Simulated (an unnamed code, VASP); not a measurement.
## ZnS in VASP and in the unnamed code

```
Zn S
1.0
     0.01549    2.69409    2.69409
     2.69409    0.01549    2.69409
     2.70958    2.70958    0.00000
Zn S
1 1
Direct
  0.00103 0.00103 0.99897
  0.24897 0.24897 0.25103
```

Change from the starting cell: shear_xy strain +1.1%.

Alike in both runs: task single point; functional HSE06; k mesh 6 × 6 × 6; no spin polarisation.

|  | VASP | unnamed code |
| --- | --- | --- |
| version | VASP 6.6.1 | unnamed code |
| potentials or method | VASP PAW PBE potentials, release 64 (Zn, S) | plane waves, PAW |
| plane-wave cutoff (eV) | 520 | 420 |
| occupations | gaussian, width 0.01 eV | fixed |
| valence electrons in the cell | 18 | 18 |

The unnamed code gave:

* gap on the k mesh at the Fermi level (eV): 3.34
* pressure (GPa): 1.6
* traceless stress, the component that is largest in VASP (GPa): -0.57

Task: Which values does VASP return?

Result: gap on the k mesh at the Fermi level (eV): 3.33; pressure (GPa): 1.6; traceless stress, the component that is largest in VASP (GPa): -0.57.

The unnamed code's warnings: stress exchange threshold loose, stress scf threshold loose.
